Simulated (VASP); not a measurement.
Runs of VASP 6.6.1 on Cr. The structure is that of space group Pm-3m (No. 221), or close to it. The cells are those of the table. 

```csv
cell,k mesh,gap on the mesh (eV),pressure (GPa)
"a = 2.352 Å, 1 atom",22 × 22 × 22,none,(c)
"a = 2.413 Å, 1 atom",15 × 15 × 15,none,-11.4
"a = 2.352 Å, 1 atom",13 × 13 × 13,none,-0.2
"a = 2.443 Å, 1 atom",15 × 15 × 15,none,(b)
"a = 2.254 Å, 1 atom",15 × 15 × 15,none,30.7
"a = 2.320 Å, 1 atom",15 × 15 × 15,none,8.6
"a = 2.288 Å, 1 atom",15 × 15 × 15,none,(a)
"a = 2.352 Å, 1 atom",15 × 15 × 15,none,0.5
```

Alike in all rows: task single point; level revPBE; potentials or basis VASP PAW PBE potentials, release 64 (Cr_pv); no spin polarisation; cutoff (eV) 520; smearing fermi-dirac 0.1 eV.

Fill in the values left out.

(a) 18.5; (b) -15.7; (c) 0.2.

Caveats: the PAW data sets were made with another functional, which shifts forces and pressure a little; the run has no spin polarisation.

A gap of «none» marks levels without a gap at the run's occupations.

Timing: 8 timed runs behind this (revPBE single point) needed 8 to 32 s of wall time each (median 10 s), on one MPI rank of Intel Xeon Platinum 8259CL (Skylake/Cascade Lake). Launch command: `mpirun -np 1 vasp_std > vasp.out`. The hosts were shared, so the times are rough.
